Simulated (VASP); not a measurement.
Write the native input for VASP 6.6.1 that does the following.

```yaml
Task: single point
Functional: PBE
Potentials_or_basis: VASP PAW PBE potentials, release 64 (Co)
Cutoff: 520 eV
k_mesh: 15 × 15 × 1
Occupations: fermi-dirac, width 0.1 eV
Spin: collinear spin, ferromagnetic start
Starting_moments: "[1.7, 1.7, 1.7, 1.7, 1.7, 1.7] μB"
Dipole_correction: yes
Further_INCAR_settings: ALGO = Normal; EDIFF = 1e-07; NBANDS = 40
```

The structure of Co lies in POSCAR:

```
Co
1.0
    2.4930397870      0.0000000000      0.0000000000
   -1.2465198935      2.1590357882      0.0000000000
    0.0000000000      0.0000000000     26.0923000000
Co
6
Direct
    0.8333333330      0.1666666670      0.3066034082
    0.1666666670      0.8333333330      0.3839620449
    0.8333333330      0.1666666670      0.4613206816
    0.1666666670      0.8333333330      0.5386793184
    0.8333333330      0.1666666670      0.6160379551
    0.1666666670      0.8333333330      0.6933965918
```

These files were run (other wordings do the same):

INCAR

```
SYSTEM = Co
PREC     = Accurate       ! precision mode
ENCUT    = 520            ! plane-wave cutoff, eV
EDIFF    = 1E-7           ! SCF threshold, eV
ISMEAR   = -1             ! smearing method
SIGMA    = 0.1            ! smearing width, eV
LREAL    = .FALSE.        ! projectors in reciprocal space
LASPH    = .TRUE.         ! aspherical terms in the spheres
NELM     = 150            ! most SCF steps
ALGO     = Normal         ! electronic algorithm
ISIF     = 2              ! what is computed and relaxed
LWAVE    = .FALSE.        ! write WAVECAR
LCHARG   = .FALSE.        ! write CHGCAR
ISPIN    = 2              ! spin polarisation
MAGMOM   = 1.7 1.7 1.7 1.7 1.7 1.7 ! initial moments
LORBIT   = 11             ! projections on sites
LMAXMIX  = 4              ! l up to which the mixer works
LDIPOL   = .TRUE.       
IDIPOL   = 3            
DIPOL    = 0.5 0.5 0.500
GGA      = PE             ! functional
NBANDS   = 40             ! bands
```

KPOINTS

```
Automatic mesh
0
G
  15 15 1
  0 0 0
```

Potentials or basis: VASP PAW PBE potentials, release 64 (Co).

The run is started by

```sh
$ cat potpaw_PBE.64/Co/POTCAR > POTCAR
$ mpirun -np 1 vasp_std > vasp.out
```

It gave:

```yaml
Largest_force: 0.390 eV/Å
Net_moment: 9.93 μB per cell
Site_moments: Co +1.75, +1.66, +1.62 μB
Valence_electrons_inside_the_program's_atomic_spheres: Co 8.11, 8.27
```

It took 8.5 min on 1 thread of AMD EPYC 9R45 96-Core Processor (Zen 5), on a shared host, peak memory 0.4 GiB.
